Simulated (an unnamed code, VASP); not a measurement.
# One calculation of Ti3Ni, two programs

Contents of INCAR:

```
PREC = Accurate ; ENCUT = 520
EDIFF = 1E-6 ; ISMEAR = -1
SIGMA = 0.05 ; LREAL = F
LASPH = T ; NELM = 150
ALGO = Normal ; ISIF = 2
LWAVE = F ; LCHARG = T
ISPIN = 2 ; MAGMOM = 1 1 1 1
LORBIT = 11 ; LMAXMIX = 4
GGA = PS ; LELF = T
LVHAR = T ; NBANDS = 35
```

The input KPOINTS:

```
regular mesh
0
Gamma
  7 7 7
```

File POSCAR:

```
Ti3Ni
1.0
    3.8548427654      0.0000000000      0.0000000000
    0.0000000000      3.8548427654      0.0000000000
    0.0000000000      0.0000000000      3.8548427654
Ni Ti
1 3
Direct
    0.0000000000      0.0000000000      0.0000000000
    0.5000000000      0.5000000000      0.0000000000
    0.5000000000      0.0000000000      0.5000000000
    0.0000000000      0.5000000000      0.5000000000
```

The input input.yaml:

```yaml
crystal:
  lattice:
    - [3.8548427654, 0.0, 0.0]
    - [0.0, 3.8548427654, 0.0]
    - [0.0, 0.0, 3.8548427654]
  atoms:
    - { symbol: Ni, position: [0.0, 0.0, 0.0], spin: 1.0 }
    - { symbol: Ti, position: [0.5, 0.5, 0.0], spin: 1.0 }
    - { symbol: Ti, position: [0.5, 0.0, 0.5], spin: 1.0 }
    - { symbol: Ti, position: [0.0, 0.5, 0.5], spin: 1.0 }
kpoints:
  mp_grid: { grid: [7, 7, 7] }
scf:
  occupations: { method: fermi_dirac, width: 0.05 }
hamiltonian:
  xc: pbesol
  pseudopotentials: { kind: all_electron, lapw: { basis_error: 0.001 } }
magnetization:
  spin_polarized: true
output:
  forces: true
  stress: true
  eigenvalues: true
```

Change from the starting cell: volume scaled by 0.94.

Alike in both runs: task single point; functional PBEsol; k mesh 7 × 7 × 7; occupations fermi-dirac, width 0.05 eV; collinear spin.

|  | VASP | unnamed code |
| --- | --- | --- |
| version | VASP 6.6.1 | unnamed code |
| potentials or method | VASP PAW PBE potentials, release 64 (Ni, Ti_sv), cutoff 520 eV | all-electron LAPW, scalar-relativistic |

|  | VASP | unnamed code | unnamed code less VASP |
| --- | --- | --- | --- |
| gap on the k mesh at the Fermi level (eV) | none | none | - |
| pressure (GPa) | 3.0 | 3.2 | +0.21 |
| net moment per atom (μB) | 0.00 | 0.00 | 0.000 |

VASP's potentials were made for PBE, not for PBEsol. A gap of «none» marks a metal or a gap that the smearing closes. The unnamed code ran all-electron here, and VASP with PAW potentials.

Time and hardware:

|  | VASP | unnamed code |
| --- | --- | --- |
| wall time | not given | 9.5 s |
| run on | 1 core | 4 threads |
| processor | Intel Xeon 8259CL | Arm Neoverse V2 |
| launch command | `mpirun -np 1 vasp_std > vasp.out` | `dft run input.yaml --threads 4 --pin off --max-ram 12288MiB --backend cpu --events-out ev --progress --plain --runs-dir out` |

Each run was timed once on a shared host, so it is rough. A time includes anything else that the run computed. The unnamed code was a development build.
